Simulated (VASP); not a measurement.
# AcP (P-6m2) in VASP: notebook

AcP is run at these levels: PBE; tasks: single point.

Program: VASP 6.6.1. These are calculated values, not measurements. Logs are shortened: lines on timing, memory, paths and dates and some standing lists are left out, and cuts for length are marked.

## Step 1: The cell of the first run

It takes space group P-6m2 (No. 187, hexagonal). Conventional cell: a = 4.190 Å, b = 4.190 Å, c = 3.856 Å, α = 90.00°, β = 90.00°, γ = 120.00°. Ac (site symmetry -6m2) has 6 P at 3.09 Å and 8 Ac at 3.86 to 4.19 Å within 4.2 Å. P (site symmetry -6m2) has 6 Ac at 3.09 Å and 8 P at 3.86 to 4.19 Å within 4.2 Å.

## Step 2: Single point, PBE (29.32 Å³/atom)

Contents of INCAR:

```
SYSTEM = AcP
PREC     = Accurate       ! precision mode
ENCUT    = 500            ! plane-wave cutoff, eV
EDIFF    = 1E-6           ! SCF threshold, eV
ISMEAR   = 0              ! smearing method
SIGMA    = 0.05           ! smearing width, eV
LREAL    = .False.        ! projectors in reciprocal space
LASPH    = .True.         ! aspherical terms in the spheres
NELM     = 200            ! most SCF steps
ALGO     = Normal         ! electronic algorithm
ISIF     = 2              ! what is computed and relaxed
LWAVE    = .False.        ! write WAVECAR
LCHARG   = .False.        ! write CHGCAR
GGA      = PE             ! functional
NBANDS   = 15             ! bands
GGA_COMPAT= .False.      
LMAXMIX  = 6              ! l up to which the mixer works
```

Contents of KPOINTS:

```
Automatic mesh
0
Gamma
  10 10 10
  0 0 0
```

Contents of POSCAR:

```
AcP
1.0
    4.1902475851      0.0000000000      0.0000000000
   -2.0951237925      3.6288608569      0.0000000000
    0.0000000000      0.0000000000      3.8557623260
Ac P
1 1
Direct
    0.0000000000      0.0000000000      0.0000000000
    0.6666666667      0.3333333333      0.5000000000
```

Potentials or basis: VASP PAW PBE potentials, release 64 (Ac, P).

Started as:

```bash
$ cat potpaw_PBE.64/Ac/POTCAR potpaw_PBE.64/P/POTCAR > POTCAR
$ mpirun -np 1 vasp_std > vasp.out
```

OUTCAR:

```text
SYSTEM = AcP
   PREC = Accurate
   ENCUT = 500
   EDIFF = 1E-6
   ISMEAR = 0
   LREAL = .False.
   LASPH = .True.
   NELM = 200
   ISIF = 2
   GGA = PE

 ion  position               nearest neighbor table
   1  0.000  0.000  0.000-   2 3.09   2 3.09   2 3.09   2 3.09   2 3.09   2 3.09
   2  0.667  0.333  0.500-   1 3.09   1 3.09   1 3.09   1 3.09   1 3.09   1 3.09

  LATTYP: Found a hexagonal cell.
 ALAT       =     4.1902475851
 C/A-ratio  =     0.9201752994

  Lattice vectors:

 A1 = (   4.1902475851,   0.0000000000,   0.0000000000)
 A2 = (  -2.0951237925,   3.6288608569,   0.0000000000)
 A3 = (   0.0000000000,   0.0000000000,   3.8557623260)

Analysis of symmetry for initial positions (statically):
=====================================================================
 Subroutine PRICEL returns:
 Original cell was already a primitive cell.

 Routine SETGRP: Setting up the symmetry group for a
 hexagonal supercell.

 Subroutine GETGRP returns: Found 12 space group operations
 (whereof 12 operations were pure point group operations)
 out of a pool of 24 trial point group operations.

The static configuration has the point symmetry D_3h.

Analysis of symmetry for dynamics (positions and initial velocities):
=====================================================================
 Subroutine PRICEL returns:
 Original cell was already a primitive cell.

 Routine SETGRP: Setting up the symmetry group for a
 hexagonal supercell.

 Subroutine GETGRP returns: Found 12 space group operations
 (whereof 12 operations were pure point group operations)
 out of a pool of 24 trial point group operations.

The dynamic configuration has the point symmetry D_3h.

 Subroutine INISYM returns: Found 12 space group operations
 (whereof 12 operations are pure point group operations),
 and found     1 'primitive' translations

----------------------------------------------------------------------------------------

                                     Primitive cell

  volume of cell :      58.6300

  direct lattice vectors                    reciprocal lattice vectors
     4.190247585  0.000000000  0.000000000     0.238649383  0.137784285  0.000000000
    -2.095123792  3.628860857  0.000000000     0.000000000  0.275568571  0.000000000
     0.000000000  0.000000000  3.855762326     0.000000000  0.000000000  0.259352085

  length of vectors
     4.190247585  4.190247585  3.855762326     0.275568571  0.275568571  0.259352085

  position of ions in fractional coordinates (direct lattice)
     0.000000000  0.000000000  0.000000000
     0.666666667  0.333333333  0.500000000

[... 84 lines left out ...]
   POTIM  = 0.5000    time-step for ionic-motion
   TEBEG  =    0.0;   TEEND  =   0.0 temperature during run
   PSTRESS=    0.0 pullay stress
   NELECT =      16.0000    total number of electrons
   NUPDOWN=      -1.0000    fix difference up-down
   EMIN   =  10.00;   EMAX   =-10.00  energy-range for DOS
[... 5 lines left out ...]
     AMIX     =   0.40;   BMIX     =  1.00
     AMIX_MAG =   1.60;   BMIX_MAG =  1.00
  volume/ion in A,a.u.               =      29.32       197.83
  Fermi-wavevector in a.u.,A,eV,Ry     =   1.061878  2.006659 15.341732  1.127585
  Thomas-Fermi vector in A             =   2.197310
   LORBIT       =      0    0 simple, 1 ext, 2 COOP (PROOUT), +10 PAW based schemes
   GGA     = PE    functional components
   LHFCALC =     F    Hartree Fock is set to
   AEXX    =    0.0000 exact exchange contribution
   IVDW    =     0    specifies the selected vdW correction
   LEPSILON=     F    determine dielectric tensor
   LRPA    =     F    only Hartree local field effects (RPA)
 non-spin polarized calculation
 Gauss-broadening in eV      SIGMA  =   0.05
  energy-cutoff  :      500.00
  volume of cell :       58.63
 maximum number of plane-waves:      1508
 NGX is ok and might be reduce to    32
   NGX = 15   NGY = 15   NGZ = 15

 number of electron      15.9999998 magnetization

 Free energy of the ion-electron system (eV)
  ---------------------------------------------------
  ext. energy  EPLUGINS =         0.00000000
  ---------------------------------------------------
  free energy    TOTEN  =       -11.86340278 eV

  energy without entropy =      -11.86326252  energy(sigma->0) =      -11.86333265

 E-fermi :   6.2089     XC(G=0):  -9.7576

 val. band max:        6.1646565733   @ k =   0.3000   0.3000   0.5000
 cond. band min:       6.2372646771   @ k =   0.5000   0.0000   0.0000
 fundamental gap:      0.0726081038
 Fermi energy:         6.2089237594

 k-point     1 :       0.0000    0.0000    0.0000
  band No.  band energies     occupation
      1     -28.5183      2.00000
      2      -8.1089      2.00000
      3      -8.1089      2.00000
      4      -7.9387      2.00000
      5      -3.4942      2.00000
      6       5.0149      2.00000
      7       5.0149      2.00000
      8       5.9489      2.00000
      9       6.4871      0.00000
     10       7.9458      0.00000
     11      10.1764      0.00000
     12      10.1764      0.00000
     13      11.1156      0.00000
     14      11.1156      0.00000
[... 401 lines left out ...]
      2      -8.9965      2.00000
      3      -8.3401      2.00000
      4      -7.9260      2.00000
      5      -2.1227      2.00000
      6       3.2476      2.00000
      7       5.0517      2.00000
      8       5.4742      2.00000
      9       6.8798      0.00000
     10       9.5896      0.00000
     11      10.0126      0.00000
     12      10.7943      0.00000
     13      10.9792      0.00000
     14      11.7087      0.00000
     15      12.1135      0.00000

 [... further k-points ...]

------------------------ aborting loop because EDIFF is reached ----------------------------------------

  FORCE on cell =-STRESS in cart. coord.  units (eV):
  Direction    XX          YY          ZZ          XY          YZ          ZX
  --------------------------------------------------------------------------------------
  -------------------------------------------------------------------------------------
  Total        1.3398314      1.3398314      1.3395265      0.0000000      0.0000000     -0.0000000
  in kB       36.6134359     36.6134359     36.6051024      0.0000000      0.0000000     -0.0000000
  external PRESSURE =      36.6106581 kB  Pullay stress =       0.0000000 kB

 VOLUME and BASIS-vectors are now :
 -----------------------------------------------------------------------------
  energy-cutoff  :      500.00
  volume of cell :       58.63
      direct lattice vectors                 reciprocal lattice vectors
     4.190247585  0.000000000  0.000000000     0.238649383  0.137784285  0.000000000
    -2.095123792  3.628860857  0.000000000     0.000000000  0.275568571  0.000000000
     0.000000000  0.000000000  3.855762326     0.000000000  0.000000000  0.259352085

 POSITION                                       TOTAL-FORCE (eV/Angst)
 -----------------------------------------------------------------------------------
      0.00000      0.00000      0.00000        -0.000000      0.000000      0.000000
      2.09512      1.20962      1.92788         0.000000      0.000000      0.000000
 -----------------------------------------------------------------------------------
    total drift:                               -0.000000      0.000000      0.000000

  FREE ENERGIE OF THE ION-ELECTRON SYSTEM (eV)
  ---------------------------------------------------
  free  energy   TOTEN  =       -11.8634027772 eV

  energy  without entropy=      -11.8632625202  energy(sigma->0) =      -11.86333265
```

stdout:

```text
POSCAR found type information on POSCAR AcP
 POSCAR found :  2 types and       2 ions
 scaLAPACK will be used
 LDA part: xc-table for (Slater+PW92), standard interpolation
 POSCAR, INCAR and KPOINTS ok, starting setup
 FFT: planning ... GRIDC
 FFT: planning ... GRID_SOFT
 FFT: planning ... GRID
 WAVECAR not read
 entering main loop
```

Wall time 1.7 min (1 thread of Intel Xeon 8259CL, shared host); peak memory 0.24 GiB.

Results:

- Free energy: -11.8634 eV
- Pressure: 3.7 GPa
- Band gap on the k mesh: 0.07 eV (least direct gap 0.24 eV)

Caveat: the cell stands under pressure; spin-orbit coupling is left out, which moves the levels of the heavy elements. A k mesh can miss the band edges.

## Step 3: Single point, PBE (29.78 Å³/atom)

This run uses another cell than the first one, of 29.78 Å³/atom.

Contents of INCAR:

```
ALGO = Normal ; EDIFF = 1E-6
ENCUT = 500 ; GGA = PE
GGA_COMPAT = F ; ISIF = 2
ISMEAR = 0 ; LASPH = T
LCHARG = T ; LELF = T
LMAXMIX = 6 ; LREAL = F
LVHAR = T ; LWAVE = F
NBANDS = 15 ; NELM = 200
PREC = Accurate ; SIGMA = 0.05
```

Contents of KPOINTS:

```
k-points
0
Gamma
  10 10 10
```

Contents of POSCAR:

```
AcP
1.0
    4.2149826669      0.0000000000      0.0000000000
   -2.1074913335      3.6502820660      0.0000000000
    0.0000000000      0.0000000000      3.8711273881
Ac P
1 1
Direct
    0.0000000000      0.0000000000      0.0000000000
    0.6666666667      0.3333333333      0.5000000000
```

Potentials or basis: VASP PAW PBE potentials, release 64 (Ac, P).

Started as:

```bash
$ cat potpaw_PBE.64/Ac/POTCAR potpaw_PBE.64/P/POTCAR > POTCAR
$ mpirun -np 1 vasp_std > vasp.out
```

It took 100 s on 1 thread of Intel Xeon 8259CL, shared host; peak memory 0.25 GiB.

Results (log left out):

```yaml
Free_energy: -11.8815 eV
Pressure: 2.6 GPa
Band_gap_on_the_k_mesh: 0.13 eV (least direct gap 0.20 eV)
```

Levels at points of the mesh, in eV from the valence-band top:
```csv
k point,band 4,band 5,band 6,band 7,band 8,band 9,band 10,band 11,band 12,band 13
"(0.00, 0.00, 0.00)",-14.11,-9.58,-1.10,-1.10,-0.15,0.35,1.78,4.02,4.02,4.95
"(0.50, 0.00, 0.00)",-14.00,-8.26,-2.99,-0.88,-0.27,0.13,3.95,4.37,4.52,4.86
"(0.00, 0.00, 0.50)",-14.17,-7.71,-3.77,-0.84,-0.84,2.10,2.10,3.14,3.14,3.14
"(0.50, 0.00, 0.50)",-14.33,-8.68,-2.39,-1.74,-1.62,2.18,3.98,4.88,5.52,5.73
```

Caveat: spin-orbit coupling is left out, which moves the levels of the heavy elements. A k mesh can miss the band edges.
